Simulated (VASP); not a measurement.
Set up this calculation in VASP 6.6.1, as the native input.

- Task: single point
- Functional: PBE
- Potentials or basis: VASP PAW PBE potentials, release 64 (Cr_pv)
- Cutoff: 520 eV
- k mesh: 21 × 21 × 21
- Occupations: fermi-dirac, width 0.08 eV
- Spin: no spin polarisation
- Dipole correction: no
- Further INCAR settings: ALGO = Normal; EDIFF = 1e-06; NBANDS = 12

The structure of Cr lies in POSCAR:

```
Cr
1.0
   -1.1669137208      1.1669137208      1.1669137208
    1.1669137208     -1.1669137208      1.1669137208
    1.1669137208      1.1669137208     -1.1669137208
Cr
1
Direct
    0.0000000000      0.0000000000      0.0000000000
```

This cell differs from its parent crystal: volume scaled by 0.55.

The input as run:

INCAR

```
PREC = Accurate
ENCUT = 520
EDIFF = 1E-6
ISMEAR = -1
SIGMA = 0.08
LREAL = False
LASPH = True
NELM = 60
ALGO = Normal
ISIF = 2
LWAVE = False
LCHARG = False
GGA = PE
NBANDS = 12
```

KPOINTS

```
regular mesh
0
Gamma
  21 21 21
```

Potentials or basis: VASP PAW PBE potentials, release 64 (Cr_pv).

The run is started by

```sh
$ cat potpaw_PBE.64/Cr_pv/POTCAR > POTCAR
$ mpirun -np 1 vasp_std > vasp.out
```

It gave:

```yaml
Pressure: 526.7 GPa
Band_gap_on_the_k_mesh: zero (band 6 reaches 27.33 eV, above the bottom of band 7 at 19.87 eV)
```

Caveat: the run has no spin polarisation.

It took 13 s on 1 thread of Intel(R) Xeon(R) Platinum 8259CL CPU @ 2.50GHz (Skylake/Cascade Lake) (shared host), peak memory 0.13 GiB.
